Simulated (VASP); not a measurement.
ZrSi10N16 (a cell with a defect), 27 atoms in the cell. The cell holds a defect, 27 atoms: a = 7.663 Å, b = 7.663 Å, c = 5.852 Å, α = 90.00°, β = 90.00°, γ = 120.00°. 

* Program: VASP 6.6.1
* Task: single point
* Functional: PBEsol
* Potentials or basis: VASP PAW PBE potentials, release 64 (Si, Zr_sv, N)
* Cutoff: 520 eV
* k mesh: 1 × 1 × 1, shifted
* Occupations: fermi-dirac, width 0.01 eV
* Spin: no spin polarisation
* Dipole correction: no
* Charge: -4
* Further INCAR settings: ALGO = Normal; EDIFF = 1e-06; NBANDS = 85; NELECT = 136.0

Potentials or basis: VASP PAW PBE potentials, release 64 (Si, Zr_sv, N).

The run is started by

```sh
$ cat potpaw_PBE.64/Si/POTCAR potpaw_PBE.64/Zr_sv/POTCAR potpaw_PBE.64/N/POTCAR > POTCAR
$ mpirun -np 1 vasp_std > vasp.out
```

Hardware: 1 thread of Intel(R) Xeon(R) Processor (Emerald Rapids) (shared host).

Estimate the wall time of this run.

It took 4.3 min on 1 thread of Intel(R) Xeon(R) Processor (Emerald Rapids), on a shared host, peak memory 0.47 GiB. Counts: scf iterations 17, k points 6.
